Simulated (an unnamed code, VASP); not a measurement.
Te: VASP beside the unnamed code

```
Te
1.0
     3.76866   -2.11917    0.00000
     3.76866    2.11917    0.00000
    -0.09302    0.00000    5.89532
Te
3
Direct
  0.00000 0.00000 0.00000
  0.30945 0.30945 0.33881
  0.69055 0.69055 0.66119
```

Change from the starting cell: volume scaled by 0.96.

Alike in both runs: task single point; functional LDA; k mesh 7 × 7 × 5; occupations fermi-dirac, width 0.05 eV; no spin polarisation.

|  | VASP | unnamed code |
| --- | --- | --- |
| version | VASP 6.6.1 | unnamed code |
| potentials or method | VASP PAW LDA potentials, release 64 (Te), cutoff 520 eV | all-electron LAPW, scalar-relativistic |

```tsv
	VASP	unnamed code	unnamed code less VASP
gap on the k mesh at the Fermi level (eV)	none	none	-
pressure (GPa)	-0.7	-0.8	-0.07
traceless stress, the component that is largest in VASP (GPa)	-0.22	-0.19	+0.032
rms of the force components (eV/Å)	0.094	0.084	-0.0099
```

LDA's correlation is that of Perdew and Zunger in VASP and of Perdew and Wang (1992) in the unnamed code. Atom by atom the forces differ by 0.010 eV/Å (rms over components). A gap of «none» marks a metal or a gap that the smearing closes. The unnamed code ran all-electron here, and VASP with PAW potentials.

Neither program's run includes spin-orbit coupling.

Run times:

|  | VASP | unnamed code |
| --- | --- | --- |
| wall time | not given | 15 s |
| run on | 1 core | 2 threads |
| processor | Intel Xeon Platinum 8488C (Sapphire Rapids) | Arm Neoverse V2 |
| launch command | `mpirun -np 1 vasp_std > vasp.out` | `dft run input.yaml --threads 2 --pin off --max-ram 8192MiB --backend cpu --events-out ev --progress --plain --runs-dir out` |

Each time is that of a single run on a shared host, so it is rough. A time includes anything else that the run computed. The unnamed code was a development build. These times show the scale of the cost.
